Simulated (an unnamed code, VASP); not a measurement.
# One calculation of PbS, two programs

Contents of INCAR:

```
PREC = Accurate
ENCUT = 600
EDIFF = 1E-6
ISMEAR = -1
SIGMA = 0.05
LREAL = False
LASPH = True
NELM = 80
ALGO = Normal
ISIF = 3
LWAVE = False
LCHARG = False
GGA = RP
IVDW = 12
IBRION = 2
NSW = 60
EDIFFG = -0.01
```

File KPOINTS:

```
regular mesh
0
Gamma
  8 8 7
```

Contents of POSCAR:

```
PbS
1.0
    4.0896976867      0.0000000000      0.0000000000
   -2.0448488433      3.5417820905      0.0000000000
    0.0000000000      0.0000000000      3.7881670000
Pb S
1 1
Direct
    0.0000000000      0.0000000000      0.0000000000
    0.6666666667      0.3333333333      0.5000000000
```

Contents of input.yaml:

```yaml
crystal:
  lattice:
    - [4.0896976867, 0.0, 0.0]
    - [-2.0448488433, 3.5417820905, 0.0]
    - [0.0, 0.0, 3.788167]
  atoms:
    - { symbol: Pb, position: [0.0, 0.0, 0.0] }
    - { symbol: S, position: [0.6666666667, 0.3333333333, 0.5] }
hamiltonian:
  xc: rpbe
  pseudopotentials: { kind: paw }
  dispersion: d3bj
kpoints:
  mp_grid: { grid: [8, 8, 7] }
scf:
  occupations: { method: fermi_dirac, width: 0.05 }
output:
  forces: true
  stress: true
  eigenvalues: true
relax:
  f_tol: 0.01
  max_steps: 40
  cell: { stress_tol: 0.05 }
```

Alike in both runs: task relaxation of cell and atoms; functional RPBE; dispersion D3(BJ); k mesh 8 × 8 × 7; occupations fermi-dirac, width 0.05 eV; no spin polarisation.

|  | VASP | unnamed code |
| --- | --- | --- |
| version | VASP 6.6.1 | unnamed code |
| potentials or method | VASP PAW PBE potentials, release 64 (Pb_d, S) | unnamed-code PAW |
| plane-wave cutoff (eV) | 600 | 420 |
| valence electrons in the cell | 20 | 20 |

The unnamed code gave:

- gap on the k mesh at the Fermi level, each at its own relaxed structure (eV): none
- relaxed volume (Å³/atom): 20.61
- relaxed length of the cell vector where the two differ most in proportion (Å): 3.557

**Question.** Estimate VASP's values.

**Answer.** gap on the k mesh at the Fermi level, each at its own relaxed structure (eV): none; relaxed volume (Å³/atom): 20.59; relaxed length of the cell vector where the two differ most in proportion (Å): 3.554.

VASP's potentials were made for PBE, not for RPBE. A gap of «none» marks a metal or a gap that the smearing closes.

Spin-orbit coupling is off throughout. Noted on VASP's run: the volume moved by over 15 %. Noted on the unnamed code's run: the volume moved by over 15 %; the plane-wave basis is chosen anew once the cell has moved, so the energies of steps on either side of that aren't comparable.

Run times:

- unnamed code: 13 s of wall time on 2 threads of an Arm Neoverse V1, started by `dft run input.yaml --threads 2 --pin off --max-ram 5632MiB --backend cpu --events-out ev --progress --plain --runs-dir out`.

Each time is that of a single run on a shared host, so it is rough. The unnamed code's time covers its whole relaxation, of 7 steps. The unnamed code was a development build.
